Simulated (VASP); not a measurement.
## Eu: single point with PBE

The system is Eu.

```
Eu
1.0
    -2.19395    2.19395    2.19395
     2.19395   -2.19395    2.19395
     2.19395    2.19395   -2.19395
Eu
1
Direct
  0.00000 0.00000 0.00000
```

```
Program                : VASP 6.6.1
Task                   : single point
Functional             : PBE
Potentials or basis    : VASP PAW PBE potentials, release 64 (Eu)
Cutoff                 : 520 eV
k mesh                 : 15 × 15 × 15
Occupations            : fermi-dirac, width 0.05 eV
Spin                   : collinear spin, ferromagnetic start
Starting moments       : [7.02] μB
Dipole correction      : no
Further INCAR settings : ALGO = Normal; EDIFF = 1e-07; NBANDS = 18
```

The pressure is -0.3 GPa. The net moment is 7.26 μB per cell, the site moments are Eu +6.67 μB and the valence electrons inside the program's atomic spheres are Eu 14.73.

Levels at points of the mesh, in eV from the Fermi level:
Spin up:
| k point | band 9 | band 10 | band 11 | band 12 | band 13 | band 14 | band 15 | band 16 |
| --- | --- | --- | --- | --- | --- | --- | --- | --- |
| (0.00, 0.00, 0.00) | -0.37 | -0.37 | -0.37 | -0.33 | 1.82 | 1.82 | 1.82 | 3.53 |
Spin down:
```tsv
k point	band 1	band 2	band 3	band 4	band 5	band 6	band 7	band 8	band 9	band 10
(0.00, 0.00, 0.00)	-38.53	-17.88	-17.88	-17.88	-3.63	2.80	2.80	2.80	3.96	3.96
```

Run time: 3.5 min on 1 thread of Intel(R) Xeon(R) Platinum 8488C (Sapphire Rapids), on a shared host, peak memory 0.29 GiB.

Caveat: spin-orbit coupling is left out, which moves the levels of the heavy elements; semilocal functionals describe open f shells poorly, which spoils levels, moments and volumes. The state reached can hang on the start; a lower one may exist.
